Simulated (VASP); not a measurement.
# TlCo (Cmcm) in VASP: notebook

The runs below take TlCo through single point, with r2SCAN.

Program: VASP 6.6.1. These are calculated values, not measurements. Logs are shortened: lines on timing, memory, paths and dates and some standing lists are left out, and cuts for length are marked.

## Step 1: The cell of the first run

The structure is orthorhombic, space group Cmcm (No. 63). The conventional cell has a = 3.787 Å, b = 10.423 Å, c = 4.319 Å, α = 90.00°, β = 90.00°, γ = 90.00°. Co (site symmetry m2m) has 2 Co at 2.63 Å and 7 Tl at 2.90 to 3.02 Å within 3.5 Å. Within 3.8 Å of Tl (site symmetry m2m) lie 7 Co at 2.90 to 3.02 Å and 8 Tl at 3.60 to 3.79 Å.

## Step 2: Single point, r2SCAN

Contents of POSCAR:

```
TlCo
1.0
    3.7870420000      0.0000000000      0.0000000000
    1.8935210000     -5.2114220000      0.0000000000
    0.0000000000      0.0000000000     -4.3192080000
Co Tl
2 2
Direct
    0.0724000000      0.8552000000      0.2500000000
    0.9276000000      0.1448000000      0.7500000000
    0.3617800000      0.2764400000      0.2500000000
    0.6382200000      0.7235600000      0.7500000000
```

Contents of INCAR.step1:

```
SYSTEM = TlCo
ALGO = Normal
EDIFF = 1E-4
ENCUT = 520
GGA = PE
ISMEAR = 1
LASPH = .TRUE.
LCHARG = .FALSE.
LREAL = .FALSE.
LWAVE = .TRUE.
NBANDS = 30
NELM = 80
PREC = Accurate
SIGMA = 0.0412
```

Contents of INCAR.step2:

```
SYSTEM = TlCo
ALGO = Normal
EDIFF = 1E-6
ENCUT = 520
ISIF = 2
ISMEAR = 1
ISTART = 1
LASPH = .TRUE.
LCHARG = .TRUE.
LELF = .TRUE.
LMIXTAU = .TRUE.
LREAL = .FALSE.
LVHAR = .TRUE.
LWAVE = .FALSE.
METAGGA = R2SCAN
NBANDS = 30
NELM = 80
PREC = Accurate
SIGMA = 0.0412
```

Contents of KPOINTS:

```
k-points
0
G
  5 5 4
  0 0 0
```

Potentials or basis: VASP PAW PBE potentials, release 64 (Co, Tl_d).

On the command line:

```sh
> cat potpaw_PBE.64/Co/POTCAR potpaw_PBE.64/Tl_d/POTCAR > POTCAR
> cp INCAR.step1 INCAR
> mpirun -np 1 vasp_std > vasp.out
> cp INCAR.step2 INCAR
> mpirun -np 1 vasp_std > vasp.out
```

OUTCAR:

```text
SYSTEM = TlCo
   EDIFF = 1E-6
   ENCUT = 520
   ISIF = 2
   ISMEAR = 1
   ISTART = 1
   LASPH = .TRUE.
   LREAL = .FALSE.
   METAGGA = R2SCAN
   NELM = 80
   PREC = Accurate

 ion  position               nearest neighbor table
   1  0.072  0.855  0.250-   2 2.63   2 2.63   3 2.90   3 2.90   4 2.95   4 2.95   4 2.95   4 2.95
                             3 3.02
   2  0.928  0.145  0.750-   1 2.63   1 2.63   4 2.90   4 2.90   3 2.95   3 2.95   3 2.95   3 2.95
                             4 3.02
   3  0.362  0.276  0.250-   1 2.90   1 2.90   2 2.95   2 2.95   2 2.95   2 2.95   1 3.02   4 3.60
                             4 3.60   4 3.70   4 3.70   4 3.70   4 3.70
   4  0.638  0.724  0.750-   2 2.90   2 2.90   1 2.95   1 2.95   1 2.95   1 2.95   2 3.02   3 3.60
                             3 3.60   3 3.70   3 3.70   3 3.70   3 3.70

  LATTYP: Found a base centered orthorhombic cell.
 ALAT       =     3.7870420000
 B/A-ratio  =     2.7522388186
 C/A-ratio  =     1.1405228672

  Lattice vectors:

 A1 = (   1.8935210000,   5.2114220000,   0.0000000000)
 A2 = (   1.8935210000,  -5.2114220000,   0.0000000000)
 A3 = (   0.0000000000,   0.0000000000,  -4.3192080000)

Analysis of symmetry for initial positions (statically):
=====================================================================
 Subroutine PRICEL returns:
 Original cell was already a primitive cell.

 Routine SETGRP: Setting up the symmetry group for a
 base centered orthorhombic supercell.

 Subroutine GETGRP returns: Found  8 space group operations
 (whereof  4 operations were pure point group operations)
 out of a pool of  8 trial point group operations.

The static configuration has the point symmetry C_2h.
 The point group associated with its full space group is D_2h.

Analysis of symmetry for dynamics (positions and initial velocities):
=====================================================================
 Subroutine PRICEL returns:
 Original cell was already a primitive cell.

 Routine SETGRP: Setting up the symmetry group for a
 base centered orthorhombic supercell.

 Subroutine GETGRP returns: Found  8 space group operations
 (whereof  4 operations were pure point group operations)
 out of a pool of  8 trial point group operations.

The dynamic configuration has the point symmetry C_2h.
 The point group associated with its full space group is D_2h.

 Subroutine INISYM returns: Found  8 space group operations
 (whereof  4 operations are pure point group operations),
 and found     1 'primitive' translations

----------------------------------------------------------------------------------------

                                     Primitive cell

  volume of cell :      85.2433

  direct lattice vectors                    reciprocal lattice vectors
     3.787042000  0.000000000  0.000000000     0.264058334  0.095943103  0.000000000
     1.893521000 -5.211422000  0.000000000     0.000000000 -0.191886207  0.000000000
     0.000000000  0.000000000 -4.319208000     0.000000000  0.000000000 -0.231523928

  length of vectors
     3.787042000  5.544757978  4.319208000     0.280948185  0.191886207  0.231523928

  position of ions in fractional coordinates (direct lattice)
     0.072400000  0.855200000  0.250000000
     0.927600000  0.144800000  0.750000000
     0.361780000  0.276440000  0.250000000
     0.638220000  0.723560000  0.750000000

  ion indices of the primitive-cell ions
   primitive index   ion index
                 1           1
                 2           2
                 3           3
                 4           4

----------------------------------------------------------------------------------------

 KPOINTS: k-points

Automatic generation of k-mesh.
 Grid dimensions read from file:
 generate k-points for:    5    5    4

 Generating k-lattice:

  Cartesian coordinates                     Fractional coordinates (reciprocal lattice)
     0.052811667  0.019188621  0.000000000     0.200000000 -0.000000000  0.000000000
     0.000000000 -0.038377241  0.000000000     0.000000000  0.200000000  0.000000000
     0.000000000  0.000000000 -0.057880982     0.000000000  0.000000000  0.250000000

  Length of vectors
     0.056189637  0.038377241  0.057880982

  Shift w.r.t. Gamma in fractional coordinates (k-lattice)
     0.000000000  0.000000000  0.000000000

 Subroutine IBZKPT returns following result:
 ===========================================

 Found     27 irreducible k-points:

 Following reciprocal coordinates:
            Coordinates               Weight
  0.000000  0.000000  0.000000      1.000000
  0.200000  0.000000  0.000000      4.000000
  0.400000  0.000000  0.000000      4.000000
  0.000000  0.200000  0.000000      2.000000
  0.400000  0.200000  0.000000      2.000000
 -0.400000  0.200000  0.000000      4.000000
[... 16 lines left out ...]
  0.400000  0.200000  0.500000      2.000000
 -0.400000  0.200000  0.500000      4.000000
 [... further k-points ...]
   k-points           NKPTS =     27   k-points in BZ     NKDIM =     27   number of bands    NBANDS=     30
   number of dos      NEDOS =    301   number of ions     NIONS =      4
   total plane-waves  NPLWV =  37632
   dimension x,y,z NGX =    28 NGY =   42 NGZ =   32
   dimension x,y,z NGXF=    56 NGYF=   84 NGZF=   64
   ions per type =               2   2
   NGX,Y,Z   is equivalent  to a cutoff of  12.29, 12.59, 12.32 a.u.
   NGXF,Y,Z  is equivalent  to a cutoff of  24.58, 25.19, 24.63 a.u.
 SYSTEM =  TlCo
   PREC   = accura    normal or accurate (medium, high low for compatibility)
   ISTART =      1    job   : 0-new  1-cont  2-samecut
   ICHARG =      0    charge: 1-file 2-atom 10-const
   ISPIN  =      1    spin polarized calculation?
   LNONCOLLINEAR =      F non collinear calculations
   LSORBIT =      F    spin-orbit coupling
   LASPH  =      T    aspherical Exc in radial PAW
   ENCUT  =  520.0 eV  38.22 Ry    6.18 a.u.   7.04 10.31  8.03*2*pi/ulx,y,z
   NELM   =     80;   NELMIN=  2; NELMDL=  0     # of ELM steps
   EDIFF  = 0.1E-05   stopping-criterion for ELM
   LREAL  =      F    real-space projection
   EDIFFG = 0.1E-04   stopping-criterion for IOM
   NSW    =      0    number of steps for IOM
   IBRION =     -1    ionic relax: 0-MD 1-quasi-New 2-CG
   NFREE  =      0    steps in history (QN), initial steepest desc. (CG)
   ISIF   =      2    stress and relaxation
   ISYM   =      2    0-nonsym 1-usesym 2-fastsym
   POTIM  = 0.5000    time-step for ionic-motion
   TEBEG  =    0.0;   TEEND  =   0.0 temperature during run
   PSTRESS=    0.0 pullay stress
   NELECT =      44.0000    total number of electrons
   NUPDOWN=      -1.0000    fix difference up-down
   EMIN   =  10.00;   EMAX   =-10.00  energy-range for DOS
   EFERMI =   0.00;   METHOD = LEGACY
   ISMEAR =     1;   SIGMA  =   0.04  broadening in eV -4-tet -1-fermi 0-gaus
   EFERMI_NEDOS =   21; number of points for ismear=-14 and -15
   IALGO  =     38    algorithm
   IMIX   =      4    mixing-type and parameters
     AMIX     =   0.40;   BMIX     =  1.00
     AMIX_MAG =   1.60;   BMIX_MAG =  1.00
  volume/ion in A,a.u.               =      21.31       143.81
  Fermi-wavevector in a.u.,A,eV,Ry     =   1.313224  2.481634 23.464035  1.724558
  Thomas-Fermi vector in A             =   2.443562
   LORBIT       =      0    0 simple, 1 ext, 2 COOP (PROOUT), +10 PAW based schemes
   METAGGA = R2SCAN    functional components
   LHFCALC =     F    Hartree Fock is set to
   AEXX    =    0.0000 exact exchange contribution
   IVDW    =     0    specifies the selected vdW correction
   LEPSILON=     F    determine dielectric tensor
   LRPA    =     F    only Hartree local field effects (RPA)
 non-spin polarized calculation
 Methfessel and Paxton  Order N= 1 SIGMA  =   0.04
  energy-cutoff  :      520.00
  volume of cell :       85.24
 maximum number of plane-waves:      2316
   NGX = 15   NGY = 21   NGZ = 17

 number of electron      44.0000002 magnetization

 Free energy of the ion-electron system (eV)
  ---------------------------------------------------
  ext. energy  EPLUGINS =         0.00000000
  ---------------------------------------------------
  free energy    TOTEN  =      -128.82024652 eV

  energy without entropy =     -128.81902632  energy(sigma->0) =     -128.81983979

 E-fermi :   6.2833     XC(G=0): -11.4910

 val. band max:        6.2830036770   @ k =   0.0000   0.2000   0.2500
 cond. band min:       6.2940840455   @ k =  -0.4000   0.2000   0.2500
 fundamental gap:      0.0110803685
 Fermi energy:         6.2832564447

 k-point     1 :       0.0000    0.0000    0.0000
  band No.  band energies     occupation
      1      -5.5249      2.00000
      2      -5.4790      2.00000
      3      -5.4158      2.00000
      4      -5.3851      2.00000
      5      -5.2884      2.00000
      6      -5.2458      2.00000
[... 22 lines left out ...]
     29      12.6635      0.00000
     30      12.6726      0.00000

 k-point     2 :       0.2000    0.0000    0.0000
  band No.  band energies     occupation
      1      -5.4870      2.00000
      2      -5.4698      2.00000
      3      -5.3559      2.00000
      4      -5.3342      2.00000
      5      -5.3207      2.00000
      6      -5.2708      2.00000
[... 22 lines left out ...]
     29      12.8536      0.00000
     30      15.4071      0.00000

 k-point     3 :       0.4000    0.0000    0.0000
  band No.  band energies     occupation
      1      -5.4619      2.00000
      2      -5.4571      2.00000
      3      -5.4063      2.00000
      4      -5.3721      2.00000
      5      -5.3292      2.00000
      6      -5.2586      2.00000
[... 22 lines left out ...]
     29      12.4595      0.00000
     30      13.0627      0.00000

 k-point     4 :       0.0000    0.2000    0.0000
  band No.  band energies     occupation
      1      -5.4923      2.00000
      2      -5.4640      2.00000
      3      -5.4387      2.00000
      4      -5.3362      2.00000
      5      -5.3164      2.00000
      6      -5.3019      2.00000
[... 616 lines left out ...]
     29      14.5006      0.00000
     30      14.5006      0.00000

 k-point    23 :       0.4000    0.2000    0.5000
  band No.  band energies     occupation
      1      -5.5333      2.00000
      2      -5.5333      2.00000
      3      -5.3510      2.00000
      4      -5.3510      2.00000
      5      -5.2852      2.00000
      6      -5.2852      2.00000
[... 22 lines left out ...]
     29      11.0497      0.00000
     30      11.0497      0.00000

 k-point    24 :      -0.4000    0.2000    0.5000
  band No.  band energies     occupation
      1      -5.4858      2.00000
      2      -5.4858      2.00000
      3      -5.4066      2.00000
      4      -5.4066      2.00000
      5      -5.2665      2.00000
      6      -5.2665      2.00000
[... 22 lines left out ...]
     29      13.2205      0.00000
     30      13.2205      0.00000

 [... further k-points ...]

------------------------ aborting loop because EDIFF is reached ----------------------------------------

  FORCE on cell =-STRESS in cart. coord.  units (eV):
  Direction    XX          YY          ZZ          XY          YZ          ZX
  --------------------------------------------------------------------------------------
  -------------------------------------------------------------------------------------
  Total       -5.4572695     -7.9745099     -8.5461945      0.0000000     -0.0000000      0.0000000
  in kB     -102.5712162   -149.8835946   -160.6286002      0.0000000     -0.0000000      0.0000000
  external PRESSURE =    -137.6944703 kB  Pullay stress =       0.0000000 kB

 VOLUME and BASIS-vectors are now :
 -----------------------------------------------------------------------------
  energy-cutoff  :      520.00
  volume of cell :       85.24
      direct lattice vectors                 reciprocal lattice vectors
     3.787042000  0.000000000  0.000000000     0.264058334  0.095943103  0.000000000
     1.893521000 -5.211422000  0.000000000     0.000000000 -0.191886207  0.000000000
     0.000000000  0.000000000 -4.319208000     0.000000000  0.000000000 -0.231523928

 POSITION                                       TOTAL-FORCE (eV/Angst)
 -----------------------------------------------------------------------------------
      1.89352     -4.45681     -1.07980         0.000000     -0.674095     -0.000000
      3.78704     -0.75461     -3.23941        -0.000000      0.674095      0.000000
      1.89352     -1.44065     -1.07980         0.000000      0.217032      0.000000
      3.78704     -3.77078     -3.23941         0.000000     -0.217032      0.000000
 -----------------------------------------------------------------------------------
    total drift:                               -0.000000      0.000000     -0.000000

  FREE ENERGIE OF THE ION-ELECTRON SYSTEM (eV)
  ---------------------------------------------------
  free  energy   TOTEN  =      -128.8202465165 eV

  energy  without entropy=     -128.8190263233  energy(sigma->0) =     -128.81983979
```

It took 4.2 min on 1 thread of Intel Xeon Platinum 8259CL at 2.50GHz (Skylake/Cascade Lake), shared host; peak memory 0.23 GiB.

Results:

```yaml
Free_energy: -128.8202 eV
Pressure: -13.8 GPa
Largest_force: 0.674 eV/Å
Band_gap_on_the_k_mesh: zero (bands 22 and 23 overlap by 0.09 eV)
```

Forces in eV/Å, atoms in the order of the input:
```
Co   0.000 -0.674  0.000
Co   0.000  0.674  0.000
Tl   0.000  0.217  0.000
Tl   0.000 -0.217  0.000
```

Levels at points of the mesh, in eV from the Fermi level:
```csv
k point,band 20,band 21,band 22,band 23,band 24,band 25
"(0.00, 0.00, 0.00)",-0.36,-0.11,-0.10,0.10,0.41,2.95
"(0.00, 0.00, 0.50)",-0.30,-0.20,-0.20,0.14,0.14,2.01
```

Caveat: the k points lie up to 0.36 Å⁻¹ apart; the PAW data sets were made with another functional, which shifts forces and pressure a little; spin-orbit coupling is left out, which moves the levels of the heavy elements; the run has no spin polarisation. Spin polarisation is off, so any magnetic state and its effect on volume and gap are missing.

## Step 3: Single point, r2SCAN

POSCAR is that of step 2.

Contents of INCAR.step1:

```
PREC = Accurate
ENCUT = 520
ISMEAR = 1
SIGMA = 0.001
LREAL = False
LASPH = True
NELM = 100
NBANDS = 30
GGA = PE
ALGO = Normal
EDIFF = 1E-4
LWAVE = True
LCHARG = False
```

Contents of INCAR.step2:

```
PREC = Accurate
ENCUT = 520
EDIFF = 1E-6
ISMEAR = 1
SIGMA = 0.001
LREAL = False
LASPH = True
NELM = 100
ALGO = Normal
ISIF = 2
LWAVE = False
LCHARG = False
METAGGA = R2SCAN
LMIXTAU = True
NBANDS = 30
ISTART = 1
```

Contents of KPOINTS:

```
Automatic mesh
0
Gamma
  5 5 4
```

Potentials or basis: VASP PAW PBE potentials, release 64 (Co, Tl_d).

On the command line:

```sh
> cat potpaw_PBE.64/Co/POTCAR potpaw_PBE.64/Tl_d/POTCAR > POTCAR
> cp INCAR.step1 INCAR
> mpirun -np 1 vasp_std > vasp.out
> cp INCAR.step2 INCAR
> mpirun -np 1 vasp_std > vasp.out
```

Wall time 4.9 min (1 thread of Intel Xeon Platinum 8259CL at 2.50GHz (Skylake/Cascade Lake), shared host); peak memory 0.23 GiB.

The run converged. Its results:

| Item | Value |
| --- | --- |
| Free energy | -128.8197 eV |
| Pressure | -13.8 GPa |
| Largest force | 0.666 eV/Å |
| Band gap on the k mesh | zero (bands 22 and 23 overlap by 0.09 eV) |

Forces on the atoms (eV/Å):
```
Co   0.000 -0.666  0.000
Co   0.000  0.666  0.000
Tl   0.000  0.207  0.000
Tl   0.000 -0.207  0.000
```

Stress tensor (GPa, compression positive):
```
-10.48   0.00   0.00
  0.00 -14.96   0.00
  0.00   0.00 -16.03
```

Levels at points of the mesh, in eV from the Fermi level:
| k point | band 20 | band 21 | band 22 | band 23 | band 24 | band 25 |
| --- | --- | --- | --- | --- | --- | --- |
| (0.00, 0.00, 0.00) | -0.36 | -0.12 | -0.10 | 0.10 | 0.41 | 2.95 |
| (0.00, 0.00, 0.50) | -0.30 | -0.20 | -0.20 | 0.14 | 0.14 | 2.01 |

Caveat: the k points lie up to 0.36 Å⁻¹ apart; the PAW data sets were made with another functional, which shifts forces and pressure a little; spin-orbit coupling is left out, which moves the levels of the heavy elements; the run has no spin polarisation. Spin polarisation is off, so any magnetic state and its effect on volume and gap are missing.
